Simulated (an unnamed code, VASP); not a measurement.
One calculation of SnO2, two programs

Contents of INCAR:

```
SYSTEM = SnO2
PREC = Accurate
ENCUT = 520
EDIFF = 1E-8
ISMEAR = -1
SIGMA = 0.05
LREAL = .False.
LASPH = .True.
NELM = 120
ALGO = Normal
ISIF = 2
LWAVE = .False.
LCHARG = .False.
GGA = PE
LEFG = .True.
NBANDS = 20
GGA_COMPAT = .False.
```

File KPOINTS:

```
Automatic mesh
0
Gamma
  11 11 11
  0 0 0
```

File POSCAR:

```
SnO2
1.0
    0.0000000000      2.5717083117      2.5717083117
    2.5717083117      0.0000000000      2.5717083117
    2.5717083117      2.5717083117      0.0000000000
Sn O
1 2
Direct
    0.0000000000      0.0000000000      0.0000000000
    0.2500000000      0.2500000000      0.2500000000
    0.7500000000      0.7500000000      0.7500000000
```

Input for the unnamed code:

```yaml
crystal:
  lattice:
    - [0.0, 2.5717083117, 2.5717083117]
    - [2.5717083117, 0.0, 2.5717083117]
    - [2.5717083117, 2.5717083117, 0.0]
  atoms:
    - { symbol: Sn, position: [0.0, 0.0, 0.0] }
    - { symbol: O, position: [0.25, 0.25, 0.25] }
    - { symbol: O, position: [0.75, 0.75, 0.75] }
kpoints:
  mp_grid: { grid: [11, 11, 11] }
  band_path:
    path:
      - [0.0, 0.0, 0.0]
      - [0.5, 0.0, 0.5]
      - [0.625, 0.25, 0.625]
      - [0.375, 0.375, 0.75]
      - [0.0, 0.0, 0.0]
      - [0.5, 0.5, 0.5]
      - [0.5, 0.25, 0.75]
      - [0.5, 0.0, 0.5]
    npoints: 8
scf:
  occupations: { method: fermi_dirac, width: 0.05 }
hamiltonian:
  xc: pbe
  pseudopotentials: { kind: all_electron, datasets: crystal }
output:
  forces: true
  stress: true
  eigenvalues: true
  efg: { contact_densities: true }
```

Alike in both runs: task electric field gradients; functional PBE; k mesh 11 × 11 × 11; occupations fermi-dirac, width 0.05 eV; no spin polarisation.

```csv
,VASP,unnamed code
version,VASP 6.6.1,unnamed code
potentials or method,"VASP PAW PBE potentials, release 64 (Sn_d, O), cutoff 520 eV","all-electron PAW with datasets made for the crystal, scalar-relativistic"
```

VASP gave:

```
pressure (GPa) : 0.5
```

Q: Estimate the unnamed code's values.

A: Pressure (GPa): -0.1.

The unnamed code ran all-electron here, and VASP with PAW potentials.
